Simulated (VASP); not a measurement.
# B2Te (Fm-3m) in VASP: notebook, part 2 of 2

VASP 6.6.1. The steps go on from the part before.

**4. Relaxation of cell and atoms, PBE**

Input file INCAR:

```
SYSTEM = B2Te
ALGO = Normal ; EDIFF = 1E-7
EDIFFG = -0.04 ; ENCUT = 500
GGA = PE ; GGA_COMPAT = .FALSE.
IBRION = 2 ; ISIF = 3
ISMEAR = 0 ; LASPH = .TRUE.
LCHARG = .FALSE. ; LREAL = .FALSE.
LWAVE = .FALSE. ; NELM = 120
NELMIN = 4 ; NSW = 90
PREC = Accurate ; SIGMA = 0.1
```

Input file KPOINTS:

```
k-points
0
G
  6 6 6
  0 0 0
```

Input file POSCAR:

```
B2Te
1.0
    0.0000000000      2.8205588455      2.8205588455
    2.8205588455      0.0000000000      2.8205588455
    2.8205588455      2.8205588455      0.0000000000
B Te
2 1
Direct
    0.2500000000      0.2500000000      0.2500000000
    0.7500000000      0.7500000000      0.7500000000
    0.0000000000      0.0000000000      0.0000000000
```

Potentials or basis: VASP PAW PBE potentials, release 64 (B, Te).

On the command line:

```sh
$ cat potpaw_PBE.64/B/POTCAR potpaw_PBE.64/Te/POTCAR > POTCAR
$ mpirun -np 1 vasp_std > vasp.out
```

OUTCAR:

```text
SYSTEM = B2Te
   EDIFF = 1E-7
   EDIFFG = -0.04
   ENCUT = 500
   GGA = PE
   IBRION = 2
   ISIF = 3
   ISMEAR = 0
   LASPH = .TRUE.
   LREAL = .FALSE.
   NELM = 120
   NELMIN = 4
   NSW = 90
   PREC = Accurate

 ion  position               nearest neighbor table
   1  0.250  0.250  0.250-   3 2.44   3 2.44   3 2.44   3 2.44
   2  0.750  0.750  0.750-   3 2.44   3 2.44   3 2.44   3 2.44
   3  0.000  0.000  0.000-   1 2.44   2 2.44   2 2.44   2 2.44   2 2.44   1 2.44   1 2.44   1 2.44

  LATTYP: Found a face centered cubic cell.
 ALAT       =     5.6411176910

  Lattice vectors:

 A1 = (   0.0000000000,   2.8205588455,   2.8205588455)
 A2 = (   2.8205588455,   0.0000000000,   2.8205588455)
 A3 = (   2.8205588455,   2.8205588455,   0.0000000000)

Analysis of symmetry for initial positions (statically):
=====================================================================
 Subroutine PRICEL returns:
 Original cell was already a primitive cell.

 Routine SETGRP: Setting up the symmetry group for a
 face centered cubic supercell.

 Subroutine GETGRP returns: Found 48 space group operations
 (whereof 48 operations were pure point group operations)
 out of a pool of 48 trial point group operations.

[... 148 lines left out ...]

 number of electron      11.9999999 magnetization

 Free energy of the ion-electron system (eV)
  ---------------------------------------------------
  ext. energy  EPLUGINS =         0.00000000
  ---------------------------------------------------
  free energy    TOTEN  =       -10.43476526 eV

  energy without entropy =      -10.41845736  energy(sigma->0) =      -10.42661131

------------------------ aborting loop because EDIFF is reached ----------------------------------------

  FORCE on cell =-STRESS in cart. coord.  units (eV):
  Direction    XX          YY          ZZ          XY          YZ          ZX
  --------------------------------------------------------------------------------------
  -------------------------------------------------------------------------------------
  Total        1.9144436      1.9144436      1.9144436      0.0000000      0.0000000      0.0000000
  in kB       68.3467189     68.3467189     68.3467189      0.0000000      0.0000000      0.0000000
  external PRESSURE =      68.3467189 kB  Pullay stress =       0.0000000 kB
[... 61 lines left out ...]
--------------------------------------- Ionic step        3  -------------------------------------------

 number of electron      12.0000001 magnetization

 Free energy of the ion-electron system (eV)
  ---------------------------------------------------
  ext. energy  EPLUGINS =         0.00000000
  ---------------------------------------------------
  free energy    TOTEN  =       -10.51215134 eV

  energy without entropy =      -10.50524849  energy(sigma->0) =      -10.50869992

 E-fermi :   6.6748     XC(G=0): -10.1524

 val. band max:        6.4874912756   @ k =   0.3333   0.1667   0.0000
 cond. band min:       6.6835873473   @ k =   0.5000   0.3333   0.0000
 fundamental gap:      0.1960960718
 Fermi energy:         6.6747506284

 k-point     1 :       0.0000    0.0000    0.0000
  band No.  band energies     occupation
      1      -8.0431      2.00000
      2       4.3126      2.00000
      3       4.3935      2.00000
      4       4.3935      2.00000
      5       4.3935      2.00000
      6       5.2371      2.00000
      7       5.3627      2.00000
      8       5.3627      2.00000
      9       5.3627      2.00000
     10      10.3252      0.00000
[... 223 lines left out ...]
  FREE ENERGIE OF THE ION-ELECTRON SYSTEM (eV)
  ---------------------------------------------------
  free  energy   TOTEN  =       -10.5121513427 eV

  energy  without entropy=      -10.5052484919  energy(sigma->0) =      -10.50869992

 reached required accuracy - stopping structural energy minimisation
```

OSZICAR:

```text
N       E                     dE             d eps       ncg     rms          rms(c)
DAV:   1     0.289528813192E+02    0.28953E+02   -0.48623E+03   320   0.949E+02
DAV:   2    -0.867319142758E+01   -0.37626E+02   -0.35735E+02   430   0.144E+02
DAV:   3    -0.108045413372E+02   -0.21313E+01   -0.20051E+01   404   0.288E+01
[... 30 lines left out ...]
DAV:   3    -0.105122252622E+02    0.33379E-03   -0.69056E-04   344   0.148E-01    0.670E-02
DAV:   4    -0.105121618944E+02    0.63368E-04   -0.10901E-04   352   0.618E-02    0.143E-01
DAV:   5    -0.105121528565E+02    0.90379E-05   -0.12501E-05   342   0.237E-02    0.791E-02
DAV:   6    -0.105121514268E+02    0.14297E-05   -0.61902E-06   346   0.136E-02    0.185E-02
DAV:   7    -0.105121513427E+02    0.84067E-07   -0.35931E-07   338   0.478E-03
   3 F= -.10512151E+02 E0= -.10508700E+02  d E =-.773861E-01
```

CONTCAR:

```text
B2Te
   1.00000000000000
     0.0000000000000000    2.8978671200576653    2.8978671200576653
     2.8978671200576653    0.0000000000000000    2.8978671200576653
     2.8978671200576653    2.8978671200576653   -0.0000000000000000
  B               Te
     2     1
Direct
     0.2500000000000000    0.2500000000000000    0.2500000000000000
     0.7500000000000000    0.7500000000000000    0.7500000000000000
     0.0000000000000000    0.0000000000000000    0.0000000000000000

  0.00000000E+00  0.00000000E+00  0.00000000E+00
  0.00000000E+00  0.00000000E+00  0.00000000E+00
  0.00000000E+00  0.00000000E+00  0.00000000E+00
```

It took 46 s on 1 thread of Intel Xeon 8259CL, shared host; peak memory 0.17 GiB.

What came out:

```
Free energy                           : -10.5122 eV
Relaxed volume                        : 16.22 Å³/atom
Relaxed cell                          : a = 4.098 Å, b = 4.098 Å, c = 4.098 Å, α = 60.00°, β = 60.00°, γ = 60.00°
Space group after relaxing (to 0.1 Å) : Fm-3m (No. 225)
Energy gained by relaxing             : 25.8 meV/atom
Ionic steps                           : 3
Pressure after relaxing               : 0.0 GPa
Band gap on the k mesh                : zero (bands 6 and 7 overlap by 2.20 eV)
```

Step by step:
```
step  energy change (eV)  largest force (eV/Å)  pressure (GPa)  volume (Å³)
   1              0.0000                0.0000            6.83        44.88
   2             -0.0763                0.0000           -0.73        49.15
   3             -0.0774                0.0000            0.00        48.67
```

Final structure:
```
B Te
1.0
     0.00000    2.89787    2.89787
     2.89787    0.00000    2.89787
     2.89787    2.89787    0.00000
B Te
2 1
Direct
  0.25000 0.25000 0.25000
  0.75000 0.75000 0.75000
  0.00000 0.00000 0.00000
```

Caveat: spin-orbit coupling is left out, which moves the levels of the heavy elements.

**5. The runs side by side**

```csv
task,cell,gap on the mesh (eV),pressure (GPa)
single point,"a = 3.989 Å, angles 60.0°, 3 atoms",none,6.8
single point,"a = 4.098 Å, angles 60.0°, 3 atoms",none,0.0
relaxation of cell and atoms,"relaxed from a = 3.989 Å, angles 60.0°, 3 atoms",none,0.0
```

Alike in all rows: level PBE; potentials or basis VASP PAW PBE potentials, release 64 (B, Te); no spin polarisation; k mesh 6 × 6 × 6; cutoff (eV) 500; smearing gaussian 0.1 eV.

Caveats: spin-orbit coupling is left out, which moves the levels of the heavy elements; the cell stands under pressure (at least some runs).

Total energies depend on the potentials used, so only differences within one code and one set of settings carry meaning.

The gap in the log of VASP goes by the Fermi energy; the results here count the filled bands.